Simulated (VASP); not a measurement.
Here is a VASP 6.6.1 calculation.

Contents of INCAR:

```
SYSTEM = Si4H26C5O5
  PREC = Accurate
  ENCUT = 520
  EDIFF = 1E-6
  ISMEAR = -1
  SIGMA = 0.02
  LREAL = Auto
  LASPH = .True.
  NELM = 120
  ALGO = Normal
  ISIF = 2
  LWAVE = .False.
  LCHARG = .False.
  GGA = PE
  IVDW = 12
  NBANDS = 72
  GGA_COMPAT = .False.
```

Contents of KPOINTS:

```
Automatic mesh
0
Gamma
  1 1 1
  0 0 0
```

File POSCAR:

```
Si4H26C5O5
1.0
    8.7633810000      0.0000000000      0.0000000000
    0.0000000000      8.7633810000      0.0000000000
    0.0000000000      0.0000000000      8.7633810000
Si H O C
4 26 5 5
Direct
    0.5035499427      0.5385592615      0.3256733902
    0.6688742621      0.2882449137      0.7015443012
    0.9507974148      0.6778319920      0.0550700694
    0.8638446736      0.2026386848      0.2472219341
    0.6387374918      0.4608152949      0.3788263913
    0.3708271956      0.4417244897      0.3572023172
    0.4898451865      0.6850095871      0.4198379598
    0.5237476266      0.5752802486      0.1627454061
    0.7656177450      0.4267188657      0.7143361677
    0.5268400404      0.3154490259      0.7929131462
    0.6087490661      0.2416989516      0.5459650790
    0.7562492148      0.1493829836      0.7596497288
    0.9451260878      0.5550369201     -0.0522629337
    0.8214523595      0.6470904323      0.1559329670
    1.0965744842      0.6553863172      0.1482304604
    0.9228515798      0.8329319472     -0.0121528437
    0.7868196076      0.3057723954      0.1311708346
    0.9823149307      0.2814667079      0.3418315374
    0.7557014810      0.1282267654      0.3412381591
    0.9575642095      0.0847161615      0.1621976723
    0.0100760197      0.7256674108      0.5495481710
   -0.0334345842      0.5315642444      0.4722948825
    0.4895941418      0.7276757681      0.7233851866
    0.4995218170      0.8003531970      0.9148523840
    0.2439469424      0.1033961664      0.4032119567
    0.1821100783     -0.1031222995      0.3823410166
    0.4569469249      0.1350962602      0.2031635963
    0.5776423506      0.0763518099      0.0319739607
    0.1768153182      0.3943341046      0.8867467933
    0.2585874105      0.1956893122      0.8132021191
    0.1536050983      0.5537246412      0.6087262439
    0.5229032037      0.9578608987      0.7386190330
    0.0838489163      0.0109546761      0.5603088580
    0.4876770735     -0.0946324255      0.1419429328
    0.2956735534      0.2654911386      1.0269552357
    0.0360249087      0.6035113617      0.5478250917
    0.4987458608      0.8330118250      0.7909960779
    0.1707446019      0.0063445832      0.4426602016
    0.4994989947      0.0438757598      0.1227151941
    0.2436502533      0.2863392565      0.8985116589
```

Potentials or basis: VASP PAW PBE potentials, release 64 (Si, H, O, C).

Command:

```bash
$ cat potpaw_PBE.64/Si/POTCAR potpaw_PBE.64/H/POTCAR potpaw_PBE.64/O/POTCAR potpaw_PBE.64/C/POTCAR > POTCAR
$ mpirun -np 1 vasp_gam > vasp.out
```

Task: Predict the dispersion energy per atom.

Result: -0.037 eV.

Task: Estimate the pressure.

Result: -0.4 GPa.

Task: Estimate the largest force.

Result: 3.950 eV/Å.

Task: Predict the band gap on the k mesh.

Result: 2.53 eV.

Forces in eV/Å, atoms in the order of the input:
```
Si  -0.336  1.220  0.336
Si  -0.420 -1.165  0.029
Si   0.373  0.579  0.927
Si   1.408  0.467 -1.295
H    0.773 -0.441  0.242
H   -0.362 -0.266 -0.043
H    0.008 -0.467 -0.354
H   -0.107  0.005 -0.246
H    0.076  0.150 -0.295
H    0.251  0.027  0.088
H    0.392  0.429  0.317
H   -0.188  0.604 -0.021
H    0.069 -0.714 -1.052
H   -0.396 -0.009  0.491
H   -0.369  0.376 -0.351
H    0.346 -0.218 -0.024
H    0.235 -0.199  0.375
H   -0.278  0.242 -0.010
H   -1.002 -0.645  0.818
H   -0.307  0.148  0.073
H   -0.313  0.533  0.316
H   -0.420 -0.387  0.008
H   -0.278 -0.153 -0.949
H   -0.180  0.822  0.022
H   -0.416 -0.088  0.229
H    0.062 -0.102 -0.369
H   -0.087 -0.595 -0.395
H    0.093  0.899 -0.694
H    0.065 -0.350 -0.946
H   -0.191  0.215 -0.674
O   -1.301  0.361 -0.297
O   -0.213  0.922 -0.264
O    2.331  0.249 -3.179
O   -0.819  0.474  0.466
O    0.151 -0.183 -0.088
C    2.040 -0.497  0.021
C    0.544 -1.750  0.987
C   -1.893 -0.105  3.311
C    0.818 -0.683  0.864
C   -0.162  0.298  1.623
```

Caveat: the k points lie up to 0.72 Å⁻¹ apart.

Timing: the PBE+D3(BJ) single point behind this (40 atoms in its input) took 2.1 min (wall time) on one MPI rank of Intel Xeon 8481C. The host was shared with other jobs, which can slow a run.
